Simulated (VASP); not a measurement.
# Pd (Fm-3m) in VASP: single point with PBEsol+D4

Aim: the single point of Pd with PBEsol+D4.

Program: VASP 6.6.1. These are calculated values, not measurements. Logs are shortened: lines on timing, memory, paths and dates and some standing lists are left out, and cuts for length are marked.

## 1. The cell of the first run

It takes space group Fm-3m (No. 225, cubic). The conventional cell has a = 3.856 Å, b = 3.856 Å, c = 3.856 Å, α = 90.00°, β = 90.00°, γ = 90.00°. Pd (site symmetry m-3m) has 12 Pd at 2.73 Å within 3.6 Å.

## 2. Single point, PBEsol+D4

The input, INCAR:

```
SYSTEM = Pd
  PREC = Accurate
  ENCUT = 500
  EDIFF = 1E-6
  ISMEAR = 0
  SIGMA = 0.1
  LREAL = .FALSE.
  LASPH = .TRUE.
  NELM = 120
  ALGO = Normal
  ISIF = 2
  LWAVE = .FALSE.
  LCHARG = .FALSE.
  GGA = PS
  IVDW = 13
  NBANDS = 11
  GGA_COMPAT = .FALSE.
```

The input, KPOINTS:

```
Automatic mesh
0
G
  18 18 18
  0 0 0
```

The input, POSCAR:

```
Pd
1.0
    0.0000000000      1.9282490090      1.9282490090
    1.9282490090      0.0000000000      1.9282490090
    1.9282490090      1.9282490090      0.0000000000
Pd
1
Direct
    0.0000000000      0.0000000000      0.0000000000
```

Potentials or basis: VASP PAW PBE potentials, release 64 (Pd).

Launch:

```sh
> cat potpaw_PBE.64/Pd/POTCAR > POTCAR
> mpirun -np 1 vasp_std > vasp.out
```

OUTCAR:

```text
SYSTEM = Pd
   PREC = Accurate
   ENCUT = 500
   EDIFF = 1E-6
   ISMEAR = 0
   LREAL = .FALSE.
   LASPH = .TRUE.
   NELM = 120
   ISIF = 2
   GGA = PS
   IVDW = 13

 ion  position               nearest neighbor table
   1  0.000  0.000  0.000-

  LATTYP: Found a face centered cubic cell.
 ALAT       =     3.8564980180

  Lattice vectors:

 A1 = (   0.0000000000,   1.9282490090,   1.9282490090)
 A2 = (   1.9282490090,   0.0000000000,   1.9282490090)
 A3 = (   1.9282490090,   1.9282490090,   0.0000000000)

Analysis of symmetry for initial positions (statically):
=====================================================================
 Subroutine PRICEL returns:
 Original cell was already a primitive cell.

 Routine SETGRP: Setting up the symmetry group for a
 face centered cubic supercell.

 Subroutine GETGRP returns: Found 48 space group operations
 (whereof 48 operations were pure point group operations)
 out of a pool of 48 trial point group operations.

The static configuration has the point symmetry O_h .

Analysis of symmetry for dynamics (positions and initial velocities):
=====================================================================
 Subroutine PRICEL returns:
 Original cell was already a primitive cell.

 Routine SETGRP: Setting up the symmetry group for a
 face centered cubic supercell.

 Subroutine GETGRP returns: Found 48 space group operations
 (whereof 48 operations were pure point group operations)
 out of a pool of 48 trial point group operations.

The dynamic configuration has the point symmetry O_h .

 Subroutine INISYM returns: Found 48 space group operations
 (whereof 48 operations are pure point group operations),
 and found     1 'primitive' translations

----------------------------------------------------------------------------------------

                                     Primitive cell

  volume of cell :      14.3390

  direct lattice vectors                    reciprocal lattice vectors
     0.000000000  1.928249009  1.928249009    -0.259302610  0.259302610  0.259302610
     1.928249009  0.000000000  1.928249009     0.259302610 -0.259302610  0.259302610
     1.928249009  1.928249009  0.000000000     0.259302610  0.259302610 -0.259302610

  length of vectors
     2.726955900  2.726955900  2.726955900     0.449125294  0.449125294  0.449125294

  position of ions in fractional coordinates (direct lattice)
     0.000000000  0.000000000  0.000000000

  ion indices of the primitive-cell ions
   primitive index   ion index
                 1           1

----------------------------------------------------------------------------------------

 KPOINTS: Automatic mesh

Automatic generation of k-mesh.
 Grid dimensions read from file:
 generate k-points for:   18   18   18

 Generating k-lattice:

  Cartesian coordinates                     Fractional coordinates (reciprocal lattice)
    -0.014405701  0.014405701  0.014405701     0.055555556  0.000000000  0.000000000
     0.014405701 -0.014405701  0.014405701     0.000000000  0.055555556  0.000000000
     0.014405701  0.014405701 -0.014405701     0.000000000  0.000000000  0.055555556

  Length of vectors
     0.024951405  0.024951405  0.024951405

  Shift w.r.t. Gamma in fractional coordinates (k-lattice)
     0.000000000  0.000000000  0.000000000

 Subroutine IBZKPT returns following result:
 ===========================================

 Found    195 irreducible k-points:

 Following reciprocal coordinates:
            Coordinates               Weight
  0.000000  0.000000  0.000000      1.000000
  0.055556  0.000000  0.000000      8.000000
  0.111111  0.000000  0.000000      8.000000
  0.166667  0.000000  0.000000      8.000000
  0.222222  0.000000  0.000000      8.000000
  0.277778  0.000000  0.000000      8.000000
[... 16 lines left out ...]
 -0.277778  0.055556  0.000000     24.000000
 -0.222222  0.055556  0.000000     24.000000
 [... further k-points ...]
   k-points           NKPTS =    195   k-points in BZ     NKDIM =    195   number of bands    NBANDS=     11
   number of dos      NEDOS =    301   number of ions     NIONS =      1
   total plane-waves  NPLWV =   8000
   dimension x,y,z NGX =    20 NGY =   20 NGZ =   20
   dimension x,y,z NGXF=    40 NGYF=   40 NGZF=   40
   ions per type =               1
   NGX,Y,Z   is equivalent  to a cutoff of  12.19, 12.19, 12.19 a.u.
   NGXF,Y,Z  is equivalent  to a cutoff of  24.39, 24.39, 24.39 a.u.
 SYSTEM =  Pd
   PREC   = accura    normal or accurate (medium, high low for compatibility)
   ISTART =      0    job   : 0-new  1-cont  2-samecut
   ICHARG =      2    charge: 1-file 2-atom 10-const
   ISPIN  =      1    spin polarized calculation?
   LNONCOLLINEAR =      F non collinear calculations
   LSORBIT =      F    spin-orbit coupling
   LASPH  =      T    aspherical Exc in radial PAW
   ENCUT  =  500.0 eV  36.75 Ry    6.06 a.u.   4.97  4.97  4.97*2*pi/ulx,y,z
   NELM   =    120;   NELMIN=  2; NELMDL= -5     # of ELM steps
   EDIFF  = 0.1E-05   stopping-criterion for ELM
   LREAL  =      F    real-space projection
   EDIFFG = 0.1E-04   stopping-criterion for IOM
   NSW    =      0    number of steps for IOM
   IBRION =     -1    ionic relax: 0-MD 1-quasi-New 2-CG
   NFREE  =      0    steps in history (QN), initial steepest desc. (CG)
   ISIF   =      2    stress and relaxation
   ISYM   =      2    0-nonsym 1-usesym 2-fastsym
   POTIM  = 0.5000    time-step for ionic-motion
   TEBEG  =    0.0;   TEEND  =   0.0 temperature during run
   PSTRESS=    0.0 pullay stress
   NELECT =      10.0000    total number of electrons
   NUPDOWN=      -1.0000    fix difference up-down
   EMIN   =  10.00;   EMAX   =-10.00  energy-range for DOS
   EFERMI =   0.00;   METHOD = LEGACY
   ISMEAR =     0;   SIGMA  =   0.10  broadening in eV -4-tet -1-fermi 0-gaus
   EFERMI_NEDOS =   21; number of points for ismear=-14 and -15
   IALGO  =     38    algorithm
   IMIX   =      4    mixing-type and parameters
     AMIX     =   0.40;   BMIX     =  1.00
     AMIX_MAG =   1.60;   BMIX_MAG =  1.00
  volume/ion in A,a.u.               =      14.34        96.76
  Fermi-wavevector in a.u.,A,eV,Ry     =   1.451783  2.743472 28.676645  2.107674
  Thomas-Fermi vector in A             =   2.569240
   LORBIT       =      0    0 simple, 1 ext, 2 COOP (PROOUT), +10 PAW based schemes
   GGA     = PS    functional components
   LHFCALC =     F    Hartree Fock is set to
   AEXX    =    0.0000 exact exchange contribution
   IVDW    =    13    specifies the selected vdW correction
   LEPSILON=     F    determine dielectric tensor
   LRPA    =     F    only Hartree local field effects (RPA)
 non-spin polarized calculation
 Gauss-broadening in eV      SIGMA  =   0.10
  energy-cutoff  :      500.00
  volume of cell :       14.34
 maximum number of plane-waves:       375
   NGX =  9   NGY =  9   NGZ =  9

 number of electron      10.0000004 magnetization

 Free energy of the ion-electron system (eV)
  ---------------------------------------------------
  ext. energy  EPLUGINS =         0.00000000
  ---------------------------------------------------
  free energy    TOTEN  =        -5.96780458 eV

  energy without entropy =       -5.95654033  energy(sigma->0) =       -5.96217245

 E-fermi :  10.1109     XC(G=0): -13.5567

 val. band max:       10.1101081821   @ k =  -0.4444   0.3889   0.1111
 cond. band min:      10.1124092032   @ k =   0.5000   0.1111   0.0000
 fundamental gap:      0.0023010211
 Fermi energy:        10.1108532361

 k-point     1 :       0.0000    0.0000    0.0000
  band No.  band energies     occupation
      1       2.6433      2.00000
      2       7.1200      2.00000
      3       7.1200      2.00000
      4       7.1200      2.00000
      5       8.8301      2.00000
      6       8.8301      2.00000
      7      27.2420      0.00000
      8      32.1753      0.00000
      9      32.1753      0.00000
     10      32.1753      0.00000
     11      36.1043      0.00000

 k-point     2 :       0.0556    0.0000    0.0000
  band No.  band energies     occupation
      1       2.7587      2.00000
      2       7.0770      2.00000
      3       7.1611      2.00000
      4       7.1611      2.00000
      5       8.8097      2.00000
      6       8.8097      2.00000
      7      27.3731      0.00000
      8      31.4130      0.00000
      9      32.3142      0.00000
     10      32.3142      0.00000
     11      36.1437      0.00000

 k-point     3 :       0.1111    0.0000    0.0000
  band No.  band energies     occupation
      1       3.0919      2.00000
      2       6.9695      2.00000
      3       7.2687      2.00000
      4       7.2687      2.00000
      5       8.7664      2.00000
      6       8.7664      2.00000
      7      27.6803      0.00000
      8      29.8642      0.00000
      9      32.7103      0.00000
     10      32.7103      0.00000
     11      36.1693      0.00000

 k-point     4 :       0.1667    0.0000    0.0000
  band No.  band energies     occupation
      1       3.5943      2.00000
      2       6.8673      2.00000
      3       7.3895      2.00000
      4       7.3895      2.00000
      5       8.7584      2.00000
      6       8.7584      2.00000
      7      27.4900      0.00000
      8      28.6110      0.00000
      9      33.2933      0.00000
     10      33.2933      0.00000
     11      36.2294      0.00000
[... 239 lines left out ...]
 k-point    22 :      -0.3333    0.0556    0.0000
  band No.  band energies     occupation
      1       4.7301      2.00000
      2       7.2110      2.00000
      3       7.2987      2.00000
      4       8.2578      2.00000
      5       9.3733      2.00000
      6      10.1182      0.91757
      7      21.1248      0.00000
      8      27.4340      0.00000
      9      31.4669      0.00000
     10      33.5610      0.00000
     11      36.1167      0.00000

 k-point    23 :      -0.2778    0.0556    0.0000
  band No.  band energies     occupation
      1       4.6874      2.00000
      2       7.2667      2.00000
      3       7.4161      2.00000
      4       7.4829      2.00000
      5       8.9981      2.00000
      6       9.6305      2.00000
      7      23.1653      0.00000
      8      27.9664      0.00000
      9      32.1295      0.00000
     10      35.0810      0.00000
     11      35.4203      0.00000

 k-point    24 :      -0.2222    0.0556    0.0000
  band No.  band energies     occupation
      1       4.3976      2.00000
      2       6.8719      2.00000
      3       7.4605      2.00000
      4       7.4983      2.00000
      5       8.6962      2.00000
      6       9.2496      2.00000
      7      25.2041      0.00000
      8      28.3877      0.00000
      9      32.5764      0.00000
     10      34.8775      0.00000
     11      35.3356      0.00000

 [... further k-points ...]

------------------------ aborting loop because EDIFF is reached ----------------------------------------

  DFT-D4 for vdW energy calculation

  Edisp (eV):   -0.29396

  FORCE on cell =-STRESS in cart. coord.  units (eV):
  Direction    XX          YY          ZZ          XY          YZ          ZX
  --------------------------------------------------------------------------------------
  -------------------------------------------------------------------------------------
  Total      -0.02457    -0.02457    -0.02457     0.00000     0.00000     0.00000
  in kB      -2.74584    -2.74584    -2.74584     0.00000     0.00000     0.00000
  external pressure =       -2.75 kB  Pullay stress =        0.00 kB

 VOLUME and BASIS-vectors are now :
 -----------------------------------------------------------------------------
  energy-cutoff  :      500.00
  volume of cell :       14.34
      direct lattice vectors                 reciprocal lattice vectors
     0.000000000  1.928249009  1.928249009    -0.259302610  0.259302610  0.259302610
     1.928249009  0.000000000  1.928249009     0.259302610 -0.259302610  0.259302610
     1.928249009  1.928249009  0.000000000     0.259302610  0.259302610 -0.259302610

 POSITION                                       TOTAL-FORCE (eV/Angst)
 -----------------------------------------------------------------------------------
      0.00000      0.00000      0.00000         0.000000      0.000000      0.000000
 -----------------------------------------------------------------------------------
    total drift:                                0.000000      0.000000      0.000000

  FREE ENERGIE OF THE ION-ELECTRON SYSTEM (eV)
  ---------------------------------------------------
  free  energy   TOTEN  =        -6.2617612425 eV

  energy  without entropy=       -6.2504969871  energy(sigma->0) =       -6.25612911
```

Run time: 38 s. Hardware: 1 thread of Intel Xeon (Emerald Rapids), shared host; peak memory 0.15 GiB.

What came out:

```yaml
Free_energy: -6.2618 eV
Pressure: -0.3 GPa
Band_gap_on_the_k_mesh: zero (bands 5 and 6 overlap by 1.66 eV)
Dispersion_energy_per_atom: -0.294 eV
```

Caveat: the PAW data sets were made with another functional, which shifts forces and pressure a little.
